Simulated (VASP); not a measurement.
# GaF in VASP: further runs

GaF is run at these levels: PBE, PBE-based screened hybrid, PBE0, r2SCANh; tasks: single point, relaxation of cell and atoms.

Program: VASP 6.6.1. These are calculated values, not measurements. Logs are shortened: lines on timing, memory, paths and dates and some standing lists are left out, and cuts for length are marked.

### Step 1. The cell of the first run

The typed cell holds 2 atoms: a = 3.166 Å, b = 3.166 Å, c = 3.166 Å, α = 90.00°, β = 90.00°, γ = 90.00°.

### Step 2. Single point, PBE (atoms moved at random)

INCAR reads:

```
PREC     = Accurate       # precision mode
ENCUT    = 520            # plane-wave cutoff, eV
EDIFF    = 1E-6           # SCF threshold, eV
ISMEAR   = -1             # smearing method
SIGMA    = 0.05           # smearing width, eV
LREAL    = False          # projectors in reciprocal space
LASPH    = True           # aspherical terms in the spheres
NELM     = 60             # most SCF steps
ALGO     = Normal         # electronic algorithm
ISIF     = 2              # what is computed and relaxed
LWAVE    = False          # write WAVECAR
LCHARG   = False          # write CHGCAR
GGA      = PE             # functional
NBANDS   = 17             # bands
```

KPOINTS reads:

```
Automatic mesh
0
Gamma
  8 8 8
```

POSCAR reads:

```
GaF
1.0
    3.1659200000      0.0000000000      0.0000000000
    0.0000000000      3.1659200000      0.0000000000
    0.0000000000      0.0000000000      3.1659200000
Ga F
1 1
Direct
   -0.0012680000      0.0057530000      0.0007720000
    0.4828380000      0.4864110000      0.4945930000
```

Potentials or basis: VASP PAW PBE potentials, release 64 (Ga_d, F).

On the command line:

```
$ cat potpaw_PBE.64/Ga_d/POTCAR potpaw_PBE.64/F/POTCAR > POTCAR
$ mpirun -np 1 vasp_std > vasp.out
```

OUTCAR:

```text
PREC = Accurate
   ENCUT = 520
   EDIFF = 1E-6
   ISMEAR = -1
   LREAL = False
   LASPH = True
   NELM = 60
   ISIF = 2
   GGA = PE

 ion  position               nearest neighbor table
   1  0.999  0.006  0.001-
   2  0.483  0.486  0.495-

  LATTYP: Found a simple cubic cell.
 ALAT       =     3.1659200000

  Lattice vectors:

 A1 = (   3.1659200000,   0.0000000000,   0.0000000000)
 A2 = (   0.0000000000,   3.1659200000,   0.0000000000)
 A3 = (   0.0000000000,   0.0000000000,   3.1659200000)

Analysis of symmetry for initial positions (statically):
=====================================================================
 Subroutine PRICEL returns:
 Original cell was already a primitive cell.

 Routine SETGRP: Setting up the symmetry group for a
 simple cubic supercell.

 Subroutine GETGRP returns: Found  1 space group operations
 (whereof  1 operations were pure point group operations)
 out of a pool of 48 trial point group operations.

The static configuration has the point symmetry C_1 .

Analysis of symmetry for dynamics (positions and initial velocities):
=====================================================================
 Subroutine PRICEL returns:
 Original cell was already a primitive cell.

 Routine SETGRP: Setting up the symmetry group for a
 simple cubic supercell.

 Subroutine GETGRP returns: Found  1 space group operations
 (whereof  1 operations were pure point group operations)
 out of a pool of 48 trial point group operations.

The dynamic configuration has the point symmetry C_1 .

 Subroutine INISYM returns: Found  1 space group operations
 (whereof  1 operations are pure point group operations),
 and found     1 'primitive' translations

----------------------------------------------------------------------------------------

                                     Primitive cell

  volume of cell :      31.7322

  direct lattice vectors                    reciprocal lattice vectors
     3.165920000  0.000000000  0.000000000     0.315863951  0.000000000  0.000000000
     0.000000000  3.165920000  0.000000000     0.000000000  0.315863951  0.000000000
     0.000000000  0.000000000  3.165920000     0.000000000  0.000000000  0.315863951

  length of vectors
     3.165920000  3.165920000  3.165920000     0.315863951  0.315863951  0.315863951

  position of ions in fractional coordinates (direct lattice)
     0.998732000  0.005753000  0.000772000
     0.482838000  0.486411000  0.494593000

  ion indices of the primitive-cell ions
   primitive index   ion index
                 1           1
                 2           2

----------------------------------------------------------------------------------------

 KPOINTS: Automatic mesh

Automatic generation of k-mesh.
 Grid dimensions read from file:
 generate k-points for:    8    8    8

 Generating k-lattice:

  Cartesian coordinates                     Fractional coordinates (reciprocal lattice)
     0.039482994  0.000000000  0.000000000     0.125000000  0.000000000  0.000000000
     0.000000000  0.039482994  0.000000000     0.000000000  0.125000000  0.000000000
     0.000000000  0.000000000  0.039482994     0.000000000  0.000000000  0.125000000

  Length of vectors
     0.039482994  0.039482994  0.039482994

  Shift w.r.t. Gamma in fractional coordinates (k-lattice)
     0.000000000  0.000000000  0.000000000

 Subroutine IBZKPT returns following result:
 ===========================================

 Found    260 irreducible k-points:

 Following reciprocal coordinates:
            Coordinates               Weight
  0.000000  0.000000  0.000000      1.000000
  0.125000  0.000000  0.000000      2.000000
  0.000000  0.125000  0.000000      2.000000
  0.000000  0.000000  0.125000      2.000000
  0.250000  0.000000  0.000000      2.000000
  0.000000  0.250000  0.000000      2.000000
[... 16 lines left out ...]
 -0.125000  0.250000  0.000000      2.000000
 -0.250000  0.000000  0.125000      2.000000
 [... further k-points ...]
   k-points           NKPTS =    260   k-points in BZ     NKDIM =    260   number of bands    NBANDS=     17
   number of dos      NEDOS =    301   number of ions     NIONS =      2
   total plane-waves  NPLWV =  13824
   dimension x,y,z NGX =    24 NGY =   24 NGZ =   24
   dimension x,y,z NGXF=    48 NGYF=   48 NGZF=   48
   ions per type =               1   1
   NGX,Y,Z   is equivalent  to a cutoff of  12.60, 12.60, 12.60 a.u.
   NGXF,Y,Z  is equivalent  to a cutoff of  25.21, 25.21, 25.21 a.u.
 SYSTEM =  unknown system
   PREC   = accura    normal or accurate (medium, high low for compatibility)
   ISTART =      0    job   : 0-new  1-cont  2-samecut
   ICHARG =      2    charge: 1-file 2-atom 10-const
   ISPIN  =      1    spin polarized calculation?
   LNONCOLLINEAR =      F non collinear calculations
   LSORBIT =      F    spin-orbit coupling
   LASPH  =      T    aspherical Exc in radial PAW
   ENCUT  =  520.0 eV  38.22 Ry    6.18 a.u.   5.89  5.89  5.89*2*pi/ulx,y,z
   NELM   =     60;   NELMIN=  2; NELMDL= -5     # of ELM steps
   EDIFF  = 0.1E-05   stopping-criterion for ELM
   LREAL  =      F    real-space projection
   EDIFFG = 0.1E-04   stopping-criterion for IOM
   NSW    =      0    number of steps for IOM
   IBRION =     -1    ionic relax: 0-MD 1-quasi-New 2-CG
   NFREE  =      0    steps in history (QN), initial steepest desc. (CG)
   ISIF   =      2    stress and relaxation
   ISYM   =      2    0-nonsym 1-usesym 2-fastsym
   POTIM  = 0.5000    time-step for ionic-motion
   TEBEG  =    0.0;   TEEND  =   0.0 temperature during run
   PSTRESS=    0.0 pullay stress
   NELECT =      20.0000    total number of electrons
   NUPDOWN=      -1.0000    fix difference up-down
   EMIN   =  10.00;   EMAX   =-10.00  energy-range for DOS
   EFERMI =   0.00;   METHOD = LEGACY
   ISMEAR =    -1;   SIGMA  =   0.05  broadening in eV -4-tet -1-fermi 0-gaus
   EFERMI_NEDOS =   21; number of points for ismear=-14 and -15
   IALGO  =     38    algorithm
   IMIX   =      4    mixing-type and parameters
     AMIX     =   0.40;   BMIX     =  1.00
     AMIX_MAG =   1.60;   BMIX_MAG =  1.00
  volume/ion in A,a.u.               =      15.87       107.07
  Fermi-wavevector in a.u.,A,eV,Ry     =   1.403627  2.652469 26.805754  1.970167
  Thomas-Fermi vector in A             =   2.526269
   LORBIT       =      0    0 simple, 1 ext, 2 COOP (PROOUT), +10 PAW based schemes
   GGA     = PE    functional components
   LHFCALC =     F    Hartree Fock is set to
   AEXX    =    0.0000 exact exchange contribution
   IVDW    =     0    specifies the selected vdW correction
   LEPSILON=     F    determine dielectric tensor
   LRPA    =     F    only Hartree local field effects (RPA)
 non-spin polarized calculation
  energy-cutoff  :      520.00
  volume of cell :       31.73
 maximum number of plane-waves:       876
   NGX = 11   NGY = 11   NGZ = 11

 number of electron      19.9999993 magnetization

 Free energy of the ion-electron system (eV)
  ---------------------------------------------------
  ext. energy  EPLUGINS =         0.00000000
  ---------------------------------------------------
  free energy    TOTEN  =        -7.43619927 eV

  energy without entropy =       -7.43610589  energy(sigma->0) =       -7.43615258

 E-fermi :   2.7355     XC(G=0): -10.0817

 val. band max:        2.5919484953   @ k =   0.5000   0.5000   0.5000
 cond. band min:       2.9335109998   @ k =   0.0000   0.5000   0.0000
 fundamental gap:      0.3415625045
 Fermi energy:         2.7354853520

 k-point     1 :       0.0000    0.0000    0.0000
  band No.  band energies     occupation
      1     -19.6673      2.00000
      2     -11.7232      2.00000
      3     -11.7232      2.00000
      4     -11.5559      2.00000
      5     -11.5557      2.00000
      6     -11.5552      2.00000
[... 9 lines left out ...]
     16      19.3303      0.00000
     17      25.4084      0.00000

 k-point     2 :       0.1250    0.0000    0.0000
  band No.  band energies     occupation
      1     -19.6461      2.00000
      2     -11.7218      2.00000
      3     -11.7057      2.00000
      4     -11.5628      2.00000
      5     -11.5625      2.00000
      6     -11.5550      2.00000
[... 9 lines left out ...]
     16      20.1339      0.00000
     17      23.3741      0.00000

 k-point     3 :       0.0000    0.1250    0.0000
  band No.  band energies     occupation
      1     -19.6461      2.00000
      2     -11.7218      2.00000
      3     -11.7057      2.00000
      4     -11.5628      2.00000
      5     -11.5626      2.00000
      6     -11.5549      2.00000
[... 9 lines left out ...]
     16      20.1345      0.00000
     17      23.3832      0.00000

 k-point     4 :       0.0000    0.0000    0.1250
  band No.  band energies     occupation
      1     -19.6460      2.00000
      2     -11.7218      2.00000
      3     -11.7057      2.00000
      4     -11.5629      2.00000
      5     -11.5623      2.00000
      6     -11.5550      2.00000
[... 9 lines left out ...]
     16      20.1329      0.00000
     17      23.3662      0.00000

 k-point     5 :       0.2500    0.0000    0.0000
  band No.  band energies     occupation
      1     -19.5946      2.00000
      2     -11.7184      2.00000
      3     -11.6642      2.00000
      4     -11.5797      2.00000
      5     -11.5795      2.00000
      6     -11.5536      2.00000
[... 9 lines left out ...]
     16      20.4921      0.00000
     17      21.7042      0.00000

 k-point     6 :       0.0000    0.2500    0.0000
  band No.  band energies     occupation
      1     -19.5946      2.00000
      2     -11.7183      2.00000
      3     -11.6642      2.00000
      4     -11.5797      2.00000
      5     -11.5795      2.00000
      6     -11.5536      2.00000
[... 9 lines left out ...]
     16      20.4962      0.00000
     17      21.7114      0.00000

 k-point     7 :       0.0000    0.0000    0.2500
  band No.  band energies     occupation
      1     -19.5945      2.00000
      2     -11.7184      2.00000
      3     -11.6642      2.00000
      4     -11.5799      2.00000
      5     -11.5792      2.00000
      6     -11.5536      2.00000
[... 9 lines left out ...]
     16      20.4852      0.00000
     17      21.7132      0.00000

 k-point     8 :       0.3750    0.0000    0.0000
  band No.  band energies     occupation
      1     -19.5423      2.00000
      2     -11.7149      2.00000
      3     -11.6237      2.00000
      4     -11.5966      2.00000
      5     -11.5962      2.00000
      6     -11.5522      2.00000
[... 9 lines left out ...]
     16      18.1625      0.00000
     17      20.6080      0.00000
[... 203 lines left out ...]
      1     -19.6260      2.00000
      2     -11.7125      2.00000
      3     -11.6957      2.00000
      4     -11.5691      2.00000
      5     -11.5630      2.00000
      6     -11.5608      2.00000
[... 9 lines left out ...]
     16      20.3728      0.00000
     17      21.4881      0.00000

 k-point    20 :       0.2500    0.1250    0.0000
  band No.  band energies     occupation
      1     -19.5763      2.00000
      2     -11.7063      2.00000
      3     -11.6562      2.00000
      4     -11.5846      2.00000
      5     -11.5786      2.00000
      6     -11.5601      2.00000
[... 9 lines left out ...]
     16      18.8217      0.00000
     17      21.4451      0.00000

 k-point    21 :       0.0000    0.2500    0.1250
  band No.  band energies     occupation
      1     -19.5763      2.00000
      2     -11.7063      2.00000
      3     -11.6562      2.00000
      4     -11.5847      2.00000
      5     -11.5786      2.00000
      6     -11.5600      2.00000
[... 9 lines left out ...]
     16      18.8268      0.00000
     17      21.4366      0.00000

 k-point    22 :       0.1250    0.0000    0.2500
  band No.  band energies     occupation
      1     -19.5762      2.00000
      2     -11.7063      2.00000
      3     -11.6562      2.00000
      4     -11.5846      2.00000
      5     -11.5785      2.00000
      6     -11.5601      2.00000
[... 9 lines left out ...]
     16      18.8224      0.00000
     17      21.4415      0.00000

 k-point    23 :      -0.1250    0.2500    0.0000
  band No.  band energies     occupation
      1     -19.5764      2.00000
      2     -11.7062      2.00000
      3     -11.6561      2.00000
      4     -11.5846      2.00000
      5     -11.5787      2.00000
      6     -11.5600      2.00000
[... 9 lines left out ...]
     16      18.8311      0.00000
     17      21.4355      0.00000

 k-point    24 :      -0.2500    0.0000    0.1250
  band No.  band energies     occupation
      1     -19.5763      2.00000
      2     -11.7063      2.00000
      3     -11.6562      2.00000
      4     -11.5847      2.00000
      5     -11.5786      2.00000
      6     -11.5600      2.00000
[... 9 lines left out ...]
     16      18.8281      0.00000
     17      21.4348      0.00000

 [... further k-points ...]
[... 5 lines left out ...]
  --------------------------------------------------------------------------------------
  -------------------------------------------------------------------------------------
  Total       -0.0161009     -0.0142876     -0.0193874     -0.0073145     -0.0026528     -0.0022419
  in kB       -0.8129436     -0.7213898     -0.9788845     -0.3693130     -0.1339422     -0.1131970
  external PRESSURE =      -0.8377393 kB  Pullay stress =       0.0000000 kB

 VOLUME and BASIS-vectors are now :
 -----------------------------------------------------------------------------
  energy-cutoff  :      520.00
  volume of cell :       31.73
      direct lattice vectors                 reciprocal lattice vectors
     3.165920000  0.000000000  0.000000000     0.315863951  0.000000000  0.000000000
     0.000000000  3.165920000  0.000000000     0.000000000  0.315863951  0.000000000
     0.000000000  0.000000000  3.165920000     0.000000000  0.000000000  0.315863951

 POSITION                                       TOTAL-FORCE (eV/Angst)
 -----------------------------------------------------------------------------------
      3.16191      0.01821      0.00244         0.049229      0.060028      0.019842
      1.52863      1.53994      1.56584        -0.049229     -0.060028     -0.019842
 -----------------------------------------------------------------------------------
    total drift:                                0.000825      0.000773     -0.000516

  FREE ENERGIE OF THE ION-ELECTRON SYSTEM (eV)
  ---------------------------------------------------
  free  energy   TOTEN  =        -7.4361992716 eV

  energy  without entropy=       -7.4361058898  energy(sigma->0) =       -7.43615258
```

It took 73 s on 1 thread of Intel Xeon 8259CL, shared host; peak memory 0.24 GiB.

What came out:

- Free energy: -7.4362 eV
- Pressure: -0.1 GPa
- Largest force: 0.080 eV/Å
- Band gap on the k mesh: 0.34 eV, indirect (least direct gap 1.14 eV)

Forces in eV/Å, atoms in the order of the input:
```
Ga   0.049  0.060  0.020
F   -0.049 -0.060 -0.020
```

Levels at points of the mesh, in eV from the valence-band top:
| k point | band 8 | band 9 | band 10 | band 11 | band 12 | band 13 |
| --- | --- | --- | --- | --- | --- | --- |
| (0.00, 0.00, 0.00) | -3.46 | -3.46 | -3.46 | 8.27 | 8.31 | 8.34 |
| (0.50, 0.00, 0.00) | -3.19 | -3.19 | -0.79 | 0.34 | 8.47 | 8.48 |
| (0.00, 0.50, 0.00) | -3.19 | -3.19 | -0.80 | 0.34 | 8.47 | 8.48 |
| (0.00, 0.00, 0.50) | -3.19 | -3.19 | -0.79 | 0.35 | 8.46 | 8.48 |
| (0.50, 0.50, 0.00) | -4.88 | -3.10 | -2.61 | 3.44 | 3.44 | 9.14 |
| (0.00, 0.50, 0.50) | -4.88 | -3.09 | -2.62 | 3.44 | 3.44 | 9.15 |
| (0.50, 0.00, 0.50) | -4.88 | -3.09 | -2.63 | 3.44 | 3.44 | 9.15 |
| (0.50, 0.50, 0.50) | -4.03 | -4.02 | 0.00 | 2.34 | 2.36 | 2.37 |

Caveat: the cell differs from its parent crystal (atoms moved at random). A k mesh can miss the band edges.

### Step 3. Relaxation of cell and atoms, PBE-based screened hybrid

POSCAR reads:

```
GaF
1.0
    3.1659200000      0.0000000000      0.0000000000
    0.0000000000      3.1659200000      0.0000000000
    0.0000000000      0.0000000000      3.1659200000
Ga F
1 1
Direct
    0.0000000000      0.0000000000      0.0000000000
    0.5000000000      0.5000000000      0.5000000000
```

INCAR.step1 reads:

```
SYSTEM = GaF
ALGO = Normal ; EDIFF = 1E-5
ENCUT = 600 ; GGA = PE
ISMEAR = -1 ; LASPH = .True.
LCHARG = .False. ; LREAL = .False.
LWAVE = .True. ; NBANDS = 17
NELM = 100 ; PREC = Accurate
SIGMA = 0.05
```

INCAR.step2 reads:

```
SYSTEM = GaF
AEXX = 0.25 ; ALGO = Normal
EDIFF = 1E-6 ; EDIFFG = -0.01
ENCUT = 600 ; GGA = PE
HFSCREEN = 0.3 ; IBRION = 2
ISIF = 3 ; ISMEAR = -1
ISTART = 1 ; LASPH = .True.
LCHARG = .False. ; LHFCALC = .True.
LREAL = .False. ; LWAVE = .False.
NELM = 100 ; NSW = 60
PREC = Accurate ; PRECFOCK = Normal
SIGMA = 0.05
```

KPOINTS reads:

```
k-points
0
Gamma
  4 4 4
  0 0 0
```

Potentials or basis: VASP PAW PBE potentials, release 64 (Ga_d, F).

On the command line:

```
$ cat potpaw_PBE.64/Ga_d/POTCAR potpaw_PBE.64/F/POTCAR > POTCAR
$ cp INCAR.step1 INCAR
$ mpirun -np 1 vasp_std > vasp.out
$ cp INCAR.step2 INCAR
$ mpirun -np 1 vasp_std > vasp.out
```

Wall time 5 min (1 thread of AMD EPYC 7R13 (Zen 3), shared host); peak memory 0.23 GiB.

It converged, with:

* Free energy: -8.9192 eV
* Pressure after relaxing: 0.1 GPa
* Band gap on the k mesh: 0.57 eV, indirect (least direct gap 1.89 eV)

Final structure:
```
Ga F
1.0
     3.16592    0.00000    0.00000
     0.00000    3.16592    0.00000
     0.00000    0.00000    3.16592
Ga F
1 1
Direct
  0.00000 0.00000 0.00000
  0.50000 0.50000 0.50000
```

Levels at points of the mesh, in eV from the valence-band top:
```
           k point  band 8  band 9  band 10  band 11  band 12  band 13
(0.00, 0.00, 0.00)   -4.64   -4.64    -4.64     9.10     9.10     9.10
(0.50, 0.00, 0.00)   -4.36   -4.36    -1.32     0.57     9.20     9.20
(0.50, 0.50, 0.00)   -6.05   -4.26    -2.92     3.80     3.80     9.67
(0.50, 0.50, 0.50)   -5.25   -5.25     0.00     2.69     2.69     2.69
```

Caveat: the k points lie up to 0.50 Å⁻¹ apart in the final cell; the relaxation stopped at its first step, so nothing moved; the PAW data sets were made with another functional, which shifts forces and pressure a little. A k mesh can miss the band edges.

(Continued in part 2 of 2.)
